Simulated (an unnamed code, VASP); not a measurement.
# Two plane-wave programs on YN

The input INCAR:

```
SYSTEM = YN
PREC     = Accurate       ! precision mode
ENCUT    = 600            ! plane-wave cutoff, eV
EDIFF    = 1E-6           ! SCF threshold, eV
ISMEAR   = 0              ! smearing method
SIGMA    = 0.022          ! smearing width, eV
LREAL    = .FALSE.        ! projectors in reciprocal space
LASPH    = .TRUE.         ! aspherical terms in the spheres
NELM     = 120            ! most SCF steps
ALGO     = Normal         ! electronic algorithm
ISIF     = 2              ! what is computed and relaxed
LWAVE    = .FALSE.        ! write WAVECAR
LCHARG   = .FALSE.        ! write CHGCAR
GGA      = PE             ! functional
NBANDS   = 15             ! bands
GGA_COMPAT= .FALSE.
```

KPOINTS

```
Automatic mesh
0
G
  9 9 9
  0 0 0
```

Contents of POSCAR:

```
YN
1.0
    0.0000000000      2.4385000000      2.4385000000
    2.4385000000      0.0000000000      2.4385000000
    2.4385000000      2.4385000000      0.0000000000
Y N
1 1
Direct
    0.0000000000      0.0000000000      0.0000000000
    0.5000000000      0.5000000000      0.5000000000
```

The input input.yaml:

```yaml
crystal:
  lattice:
    - [0.0, 2.4385, 2.4385]
    - [2.4385, 0.0, 2.4385]
    - [2.4385, 2.4385, 0.0]
  atoms:
    - { symbol: "Y", position: [0.0, 0.0, 0.0] }
    - { symbol: "N", position: [0.5, 0.5, 0.5] }
hamiltonian:
  xc: pbe
  pseudopotentials: { kind: paw }
kpoints:
  mp_grid: { grid: [9, 9, 9] }
scf:
  occupations: { method: gaussian, width: 0.022 }
output:
  forces: true
  stress: true
  eigenvalues: true
```

Alike in both runs: task single point; functional PBE; k mesh 9 × 9 × 9; occupations gaussian, width 0.022 eV; no spin polarisation.

```csv
,VASP,unnamed code
version,VASP 6.6.1,unnamed code
potentials or method,"VASP PAW PBE potentials, release 64 (Y_sv, N)",unnamed-code PAW
plane-wave cutoff (eV),600,420
valence electrons in the cell,16,16
```

VASP gave:

* gap on the k mesh at the Fermi level (eV): 0.23
* least direct gap on the mesh (eV): 0.64
* pressure (GPa): 2.7

Question: What did the unnamed code give for the same quantities?

Answer: gap on the k mesh at the Fermi level (eV): 0.24; least direct gap on the mesh (eV): 0.64; pressure (GPa): 3.0.

Noted on the unnamed code's run: odd divisions of the mesh miss points on the zone boundary, where band edges often lie, so the gap on the mesh can be too wide.

Run times:

- unnamed code: 0.46 s of wall time on 2 threads of an Arm Neoverse V2, started by `dft run input.yaml --threads 2 --pin off --max-ram 5632MiB --backend cpu --events-out ev --progress --plain --runs-dir out`.

Each time is that of a single run on a shared host, so it is rough. A time includes anything else that the run computed. The unnamed code was a development build.
